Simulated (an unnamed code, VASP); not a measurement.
SbPt: VASP beside the unnamed code

INCAR

```
SYSTEM = SbPt
ALGO = Normal ; EDIFF = 1E-8
ENCUT = 430 ; GGA = CA
GGA_COMPAT = .FALSE. ; ISIF = 2
ISMEAR = -1 ; LASPH = .TRUE.
LCHARG = .FALSE. ; LEFG = .TRUE.
LREAL = .FALSE. ; LWAVE = .FALSE.
NBANDS = 41 ; NELM = 120
PREC = Accurate ; SIGMA = 0.08
```

The input KPOINTS:

```
k-points
0
G
  11 11 8
  0 0 0
```

POSCAR

```
SbPt
1.0
    4.0456885431      0.0000000000      0.0000000000
   -2.0228442715      3.5036690541      0.0000000000
    0.0000000000      0.0000000000      5.3602951869
Sb Pt
2 2
Direct
    0.3333333333      0.6666666667      0.2500000000
    0.6666666667      0.3333333333      0.7500000000
    0.0000000000      0.0000000000      0.0000000000
    0.0000000000      0.0000000000      0.5000000000
```

Input for the unnamed code:

```yaml
crystal:
  lattice:
    - [4.0456885431, 0.0, 0.0]
    - [-2.0228442715, 3.5036690541, 0.0]
    - [0.0, 0.0, 5.3602951869]
  atoms:
    - { symbol: Sb, position: [0.3333333333, 0.6666666667, 0.25] }
    - { symbol: Sb, position: [0.6666666667, 0.3333333333, 0.75] }
    - { symbol: Pt, position: [0.0, 0.0, 0.0] }
    - { symbol: Pt, position: [0.0, 0.0, 0.5] }
kpoints:
  mp_grid: { grid: [11, 11, 8] }
scf:
  occupations: { method: fermi_dirac, width: 0.08 }
hamiltonian:
  xc: lda
  pseudopotentials: { kind: paw }
output:
  forces: true
  stress: true
  eigenvalues: true
  efg: { contact_densities: true }
```

Change from the starting cell: volume scaled by 0.94, PAW files.

Alike in both runs: task electric field gradients; functional LDA; k mesh 11 × 11 × 8; occupations fermi-dirac, width 0.08 eV; no spin polarisation.

|  | VASP | unnamed code |
| --- | --- | --- |
| version | VASP 6.6.1 | unnamed code |
| potentials or method | VASP PAW LDA potentials, release 64 (Sb_d_GW, Pt_sv_GW) | PAW with the unnamed code's default frozen-core files, scalar-relativistic |
| plane-wave cutoff (eV) | 430 | 420 |
| valence electrons in the cell | 66 | 66 |

|  | VASP | unnamed code | unnamed code less VASP |
| --- | --- | --- | --- |
| size of Vzz on the site where it differs most (V/Å²) | 110.4 | 58.3 | -52.18 |

LDA's correlation is that of Perdew and Zunger in VASP and of Perdew and Wang (1992) in the unnamed code.

Spin-orbit coupling is off throughout.

Time and hardware:

|  | VASP | unnamed code |
| --- | --- | --- |
| wall time | not given | 14 s |
| run on | 1 core | 1 thread |
| processor | Intel Xeon Platinum 8488C (Sapphire Rapids) | Arm Neoverse V1 |
| launch command | `mpirun -np 1 vasp_std > vasp.out` | `dft run input.yaml --threads 1 --pin off --max-ram 4096MiB --backend cpu --events-out ev --progress --plain --runs-dir out` |

Each time is that of a single run on a shared host, so it is rough. A run may also have computed things that aren't shown. The unnamed code was a development build.
